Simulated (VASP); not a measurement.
# Sn (P6_3/mmc) in VASP: single point with r2SCAN

Aim: the single point of Sn with r2SCAN.

All numbers are computed with VASP 6.6.1; they aren't measurements. Logs are shortened: lines on timing, memory, paths and dates and some standing lists are left out, and cuts for length are marked.

## 1. The cell of the first run

Symmetry: P6_3/mmc, No. 194, hexagonal system. Conventional cell: a = 3.325 Å, b = 3.325 Å, c = 5.708 Å, α = 90.00°, β = 90.00°, γ = 120.00°. Within 4.4 Å of Sn (site symmetry -6m2) lie 12 Sn at 3.32 to 3.44 Å.

This isn't the form of Sn at room conditions, which is tetragonal (white tin).

## 2. Single point, r2SCAN (27.32 Å³/atom)

POSCAR

```
Sn
1.0
    3.3247453297      0.0000000000      0.0000000000
   -1.6623726648      2.8793139166      0.0000000000
    0.0000000000      0.0000000000      5.7080768534
Sn
2
Direct
    0.3333333333      0.6666666667      0.7500000000
    0.6666666667      0.3333333333      0.2500000000
```

INCAR.step1

```
SYSTEM = Sn
PREC = Accurate ; ENCUT = 550
ISMEAR = 0 ; SIGMA = 0.05
LREAL = .False. ; LASPH = .True.
NELM = 120 ; NBANDS = 21
GGA = PE ; ALGO = Normal
EDIFF = 1E-5 ; LWAVE = .True.
LCHARG = .False. ; GGA_COMPAT = .False.
```

INCAR.step2

```
SYSTEM = Sn
PREC = Accurate ; ENCUT = 550
EDIFF = 1E-6 ; ISMEAR = 0
SIGMA = 0.05 ; LREAL = .False.
LASPH = .True. ; NELM = 120
ALGO = Normal ; ISIF = 2
LWAVE = .False. ; LCHARG = .True.
METAGGA = R2SCAN ; LMIXTAU = .True.
LELF = .True. ; LVHAR = .True.
NBANDS = 21 ; ISTART = 1
GGA_COMPAT = .False.
```

KPOINTS

```
Automatic mesh
0
Gamma
  14 14 8
  0 0 0
```

Potentials or basis: VASP PAW PBE potentials, release 64 (Sn_d).

On the command line:

```
> cat potpaw_PBE.64/Sn_d/POTCAR > POTCAR
> cp INCAR.step1 INCAR
> mpirun -np 1 vasp_std > vasp.out
> cp INCAR.step2 INCAR
> mpirun -np 1 vasp_std > vasp.out
```

OUTCAR:

```text
SYSTEM = Sn
   PREC = Accurate
   ENCUT = 550
   EDIFF = 1E-6
   ISMEAR = 0
   LREAL = .False.
   LASPH = .True.
   NELM = 120
   ISIF = 2
   METAGGA = R2SCAN
   ISTART = 1

 ion  position               nearest neighbor table
   1  0.333  0.667  0.750-   2 3.44   2 3.44   2 3.44   2 3.44   2 3.44   2 3.44
   2  0.667  0.333  0.250-   1 3.44   1 3.44   1 3.44   1 3.44   1 3.44   1 3.44

  LATTYP: Found a hexagonal cell.
 ALAT       =     3.3247453297
 C/A-ratio  =     1.7168463408

  Lattice vectors:

 A1 = (   3.3247453297,   0.0000000000,   0.0000000000)
 A2 = (  -1.6623726648,   2.8793139166,   0.0000000000)
 A3 = (   0.0000000000,   0.0000000000,   5.7080768534)

Analysis of symmetry for initial positions (statically):
=====================================================================
 Subroutine PRICEL returns:
 Original cell was already a primitive cell.

 Routine SETGRP: Setting up the symmetry group for a
 hexagonal supercell.

 Subroutine GETGRP returns: Found 24 space group operations
 (whereof 12 operations were pure point group operations)
 out of a pool of 24 trial point group operations.

The static configuration has the point symmetry D_3d.
 The point group associated with its full space group is D_6h.

Analysis of symmetry for dynamics (positions and initial velocities):
=====================================================================
 Subroutine PRICEL returns:
 Original cell was already a primitive cell.

 Routine SETGRP: Setting up the symmetry group for a
 hexagonal supercell.

 Subroutine GETGRP returns: Found 24 space group operations
 (whereof 12 operations were pure point group operations)
 out of a pool of 24 trial point group operations.

The dynamic configuration has the point symmetry D_3d.
 The point group associated with its full space group is D_6h.

 Subroutine INISYM returns: Found 24 space group operations
 (whereof 12 operations are pure point group operations),
 and found     1 'primitive' translations

----------------------------------------------------------------------------------------

                                     Primitive cell

  volume of cell :      54.6433

  direct lattice vectors                    reciprocal lattice vectors
     3.324745330  0.000000000  0.000000000     0.300774917  0.173652479  0.000000000
    -1.662372665  2.879313917  0.000000000     0.000000000  0.347304958  0.000000000
     0.000000000  0.000000000  5.708076853     0.000000000  0.000000000  0.175190353

  length of vectors
     3.324745330  3.324745330  5.708076853     0.347304958  0.347304958  0.175190353

  position of ions in fractional coordinates (direct lattice)
     0.333333333  0.666666667  0.750000000
     0.666666667  0.333333333  0.250000000

  ion indices of the primitive-cell ions
   primitive index   ion index
                 1           1
                 2           2

----------------------------------------------------------------------------------------

 KPOINTS: Automatic mesh

Automatic generation of k-mesh.
 Grid dimensions read from file:
 generate k-points for:   14   14    8

 Generating k-lattice:

  Cartesian coordinates                     Fractional coordinates (reciprocal lattice)
     0.021483923  0.012403749  0.000000000     0.071428571  0.000000000  0.000000000
     0.000000000  0.024807497  0.000000000     0.000000000  0.071428571  0.000000000
     0.000000000  0.000000000  0.021898794     0.000000000  0.000000000  0.125000000

  Length of vectors
     0.024807497  0.024807497  0.021898794

  Shift w.r.t. Gamma in fractional coordinates (k-lattice)
     0.000000000  0.000000000  0.000000000

 Subroutine IBZKPT returns following result:
 ===========================================

 Found    120 irreducible k-points:

 Following reciprocal coordinates:
            Coordinates               Weight
  0.000000  0.000000  0.000000      1.000000
  0.071429 -0.000000  0.000000      6.000000
  0.142857 -0.000000  0.000000      6.000000
  0.214286 -0.000000  0.000000      6.000000
  0.285714 -0.000000  0.000000      6.000000
  0.357143 -0.000000  0.000000      6.000000
[... 16 lines left out ...]
  0.285714  0.285714  0.000000      6.000000
  0.357143  0.285714  0.000000      6.000000
 [... further k-points ...]
   k-points           NKPTS =    120   k-points in BZ     NKDIM =    120   number of bands    NBANDS=     21
   number of dos      NEDOS =    301   number of ions     NIONS =      2
   total plane-waves  NPLWV =  37632
   dimension x,y,z NGX =    28 NGY =   28 NGZ =   48
   dimension x,y,z NGXF=    56 NGYF=   56 NGZF=   96
   ions per type =               2
   NGX,Y,Z   is equivalent  to a cutoff of  14.00, 14.00, 13.98 a.u.
   NGXF,Y,Z  is equivalent  to a cutoff of  28.00, 28.00, 27.96 a.u.
 SYSTEM =  Sn
   PREC   = accura    normal or accurate (medium, high low for compatibility)
   ISTART =      1    job   : 0-new  1-cont  2-samecut
   ICHARG =      0    charge: 1-file 2-atom 10-const
   ISPIN  =      1    spin polarized calculation?
   LNONCOLLINEAR =      F non collinear calculations
   LSORBIT =      F    spin-orbit coupling
   LASPH  =      T    aspherical Exc in radial PAW
   ENCUT  =  550.0 eV  40.42 Ry    6.36 a.u.   6.36  6.36 10.92*2*pi/ulx,y,z
   NELM   =    120;   NELMIN=  2; NELMDL=  0     # of ELM steps
   EDIFF  = 0.1E-05   stopping-criterion for ELM
   LREAL  =      F    real-space projection
   EDIFFG = 0.1E-04   stopping-criterion for IOM
   NSW    =      0    number of steps for IOM
   IBRION =     -1    ionic relax: 0-MD 1-quasi-New 2-CG
   NFREE  =      0    steps in history (QN), initial steepest desc. (CG)
   ISIF   =      2    stress and relaxation
   ISYM   =      2    0-nonsym 1-usesym 2-fastsym
   POTIM  = 0.5000    time-step for ionic-motion
   TEBEG  =    0.0;   TEEND  =   0.0 temperature during run
   PSTRESS=    0.0 pullay stress
   NELECT =      28.0000    total number of electrons
   NUPDOWN=      -1.0000    fix difference up-down
   EMIN   =  10.00;   EMAX   =-10.00  energy-range for DOS
   EFERMI =   0.00;   METHOD = LEGACY
   ISMEAR =     0;   SIGMA  =   0.05  broadening in eV -4-tet -1-fermi 0-gaus
   EFERMI_NEDOS =   21; number of points for ismear=-14 and -15
   IALGO  =     38    algorithm
   IMIX   =      4    mixing-type and parameters
     AMIX     =   0.40;   BMIX     =  1.00
     AMIX_MAG =   1.60;   BMIX_MAG =  1.00
  volume/ion in A,a.u.               =      27.32       184.38
  Fermi-wavevector in a.u.,A,eV,Ry     =   1.310032  2.475601 23.350084  1.716183
  Thomas-Fermi vector in A             =   2.440590
   LORBIT       =      0    0 simple, 1 ext, 2 COOP (PROOUT), +10 PAW based schemes
   METAGGA = R2SCAN    functional components
   LHFCALC =     F    Hartree Fock is set to
   AEXX    =    0.0000 exact exchange contribution
   IVDW    =     0    specifies the selected vdW correction
   LEPSILON=     F    determine dielectric tensor
   LRPA    =     F    only Hartree local field effects (RPA)
 non-spin polarized calculation
 Gauss-broadening in eV      SIGMA  =   0.05
  energy-cutoff  :      550.00
  volume of cell :       54.64
 maximum number of plane-waves:      1629
 NGX is ok and might be reduce to    28

 number of electron      28.0000001 magnetization

 Free energy of the ion-electron system (eV)
  ---------------------------------------------------
  ext. energy  EPLUGINS =         0.00000000
  ---------------------------------------------------
  free energy    TOTEN  =       -49.02800637 eV

  energy without entropy =      -49.02717587  energy(sigma->0) =      -49.02759112

 E-fermi :   7.9530     XC(G=0): -11.2525

 val. band max:        7.9010656043   @ k =   0.2143   0.2143   0.2500
 cond. band min:       7.9604780342   @ k =   0.2857   0.2857   0.2500
 fundamental gap:      0.0594124299
 Fermi energy:         7.9530324969

 k-point     1 :       0.0000    0.0000    0.0000
  band No.  band energies     occupation
      1     -14.2809      2.00000
      2     -14.2679      2.00000
      3     -14.2606      2.00000
      4     -14.2606      2.00000
      5     -14.2513      2.00000
      6     -14.2513      2.00000
[... 13 lines left out ...]
     20      18.6060      0.00000
     21      19.9874      0.00000

 k-point     2 :       0.0714   -0.0000    0.0000
  band No.  band energies     occupation
      1     -14.2803      2.00000
      2     -14.2674      2.00000
      3     -14.2575      2.00000
      4     -14.2521      2.00000
      5     -14.2477      2.00000
      6     -14.2430      2.00000
[... 13 lines left out ...]
     20      19.1214      0.00000
     21      19.7184      0.00000

 k-point     3 :       0.1429   -0.0000    0.0000
  band No.  band energies     occupation
      1     -14.2899      2.00000
      2     -14.2582      2.00000
      3     -14.2561      2.00000
      4     -14.2283      2.00000
      5     -14.2272      2.00000
      6     -14.2197      2.00000
[... 13 lines left out ...]
     20      18.7838      0.00000
     21      19.7870      0.00000

 k-point     4 :       0.2143   -0.0000    0.0000
  band No.  band energies     occupation
      1     -14.3070      2.00000
      2     -14.2641      2.00000
      3     -14.2348      2.00000
      4     -14.2216      2.00000
      5     -14.2076      2.00000
      6     -14.1948      2.00000
[... 13 lines left out ...]
     20      17.8900      0.00000
     21      19.6817      0.00000

 k-point     5 :       0.2857   -0.0000    0.0000
  band No.  band energies     occupation
      1     -14.3255      2.00000
      2     -14.2728      2.00000
      3     -14.2421      2.00000
      4     -14.2174      2.00000
      5     -14.2095      2.00000
      6     -14.1656      2.00000
[... 13 lines left out ...]
     20      17.7518      0.00000
     21      19.3882      0.00000
[... 382 lines left out ...]
     20      19.7768      0.00000
     21      20.6596      0.00000

 k-point    22 :       0.3571    0.2143    0.0000
  band No.  band energies     occupation
      1     -14.2859      2.00000
      2     -14.2789      2.00000
      3     -14.2266      2.00000
      4     -14.2254      2.00000
      5     -14.1981      2.00000
      6     -14.1787      2.00000
[... 13 lines left out ...]
     20      19.6389      0.00000
     21      21.6717      0.00000

 k-point    23 :       0.2857    0.2857    0.0000
  band No.  band energies     occupation
      1     -14.2867      2.00000
      2     -14.2353      2.00000
      3     -14.2343      2.00000
      4     -14.2246      2.00000
      5     -14.1986      2.00000
      6     -14.1760      2.00000
[... 13 lines left out ...]
     20      21.7067      0.00000
     21      21.8685      0.00000

 k-point    24 :       0.3571    0.2857    0.0000
  band No.  band energies     occupation
      1     -14.2900      2.00000
      2     -14.2342      2.00000
      3     -14.2183      2.00000
      4     -14.2063      2.00000
      5     -14.2049      2.00000
      6     -14.1755      2.00000
[... 13 lines left out ...]
     20      21.9845      0.00000
     21      22.5479      0.00000

 [... further k-points ...]

------------------------ aborting loop because EDIFF is reached ----------------------------------------

  FORCE on cell =-STRESS in cart. coord.  units (eV):
  Direction    XX          YY          ZZ          XY          YZ          ZX
  --------------------------------------------------------------------------------------
  -------------------------------------------------------------------------------------
  Total       -0.2077671     -0.2077671     -0.2248389     -0.0000000      0.0000000      0.0000000
  in kB       -6.0918643     -6.0918643     -6.5924203     -0.0000000      0.0000000      0.0000000
  external PRESSURE =      -6.2587163 kB  Pullay stress =       0.0000000 kB

 VOLUME and BASIS-vectors are now :
 -----------------------------------------------------------------------------
  energy-cutoff  :      550.00
  volume of cell :       54.64
      direct lattice vectors                 reciprocal lattice vectors
     3.324745330  0.000000000  0.000000000     0.300774917  0.173652479  0.000000000
    -1.662372665  2.879313917  0.000000000     0.000000000  0.347304958  0.000000000
     0.000000000  0.000000000  5.708076853     0.000000000  0.000000000  0.175190353

 POSITION                                       TOTAL-FORCE (eV/Angst)
 -----------------------------------------------------------------------------------
     -0.00000      1.91954      4.28106         0.000000      0.000000      0.000000
      1.66237      0.95977      1.42702        -0.000000     -0.000000      0.000000
 -----------------------------------------------------------------------------------
    total drift:                               -0.000000      0.000000     -0.000000

  FREE ENERGIE OF THE ION-ELECTRON SYSTEM (eV)
  ---------------------------------------------------
  free  energy   TOTEN  =       -49.0280063747 eV

  energy  without entropy=      -49.0271758736  energy(sigma->0) =      -49.02759112
```

It took 8.5 min on 1 thread of Intel Xeon 8259CL, shared host; peak memory 0.28 GiB.

What came out:

```yaml
Free_energy: -49.0280 eV
Pressure: -0.6 GPa
Band_gap_on_the_k_mesh: zero (bands 14 and 15 overlap by 8.81 eV)
```

Levels at points of the mesh, in eV from the Fermi level:
| k point | band 12 | band 13 | band 14 | band 15 | band 16 | band 17 |
| --- | --- | --- | --- | --- | --- | --- |
| (0.00, 0.00, 0.00) | -7.54 | -4.93 | 6.73 | 6.73 | 7.29 | 8.44 |
| (0.50, 0.00, 0.00) | -6.03 | -2.65 | -1.93 | -0.78 | 1.41 | 2.67 |
| (0.00, 0.00, 0.50) | -10.37 | 0.43 | 0.43 | 7.60 | 7.60 | 7.60 |
| (0.50, 0.00, 0.50) | -6.08 | -4.26 | -4.26 | 3.68 | 3.68 | 3.96 |

Caveat: the PAW data sets were made with another functional, which shifts forces and pressure a little; spin-orbit coupling is left out, which moves the levels of the heavy elements.

The gap in the log of VASP goes by the Fermi energy; the results here count the filled bands.